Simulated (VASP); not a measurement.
A run of VASP 6.6.1:

INCAR

```
SYSTEM = AlNi
ALGO = Normal ; EDIFF = 1E-6
ENCUT = 600 ; GGA = PE
GGA_COMPAT = .False. ; ISIF = 2
ISMEAR = 0 ; ISPIN = 2
LASPH = .True. ; LCHARG = .False.
LMAXMIX = 4 ; LORBIT = 11
LREAL = .False. ; LWAVE = .False.
MAGMOM = 1 0 ; NBANDS = 18
NELM = 200 ; PREC = Accurate
SIGMA = 0.020999999999999998
```

The input KPOINTS:

```
k-points
0
Gamma
  11 11 7
  0 0 0
```

The input POSCAR:

```
AlNi
1.0
    2.3006810000     -1.3946800000      0.0000000000
    2.3006810000      1.3946800000      0.0000000000
   -1.3564510000      0.0000000000      3.8808380000
Ni Al
1 1
Direct
    0.5000000000      0.5000000000      0.5000000000
    0.0000000000      0.0000000000      0.0000000000
```

Potentials or basis: VASP PAW PBE potentials, release 64 (Ni, Al).

Command:

```bash
$ cat potpaw_PBE.64/Ni/POTCAR potpaw_PBE.64/Al/POTCAR > POTCAR
$ mpirun -np 1 vasp_std > vasp.out
```

Hardware: 1 thread of Oxide Virtual Turin-like Processor, with other jobs on the host.

Problem. How long does it take, and how much memory?

Solution. It took 3.1 min on 1 thread of Oxide Virtual Turin-like Processor (shared host), peak memory 0.29 GiB. Counts: scf iterations 15, k points 234.
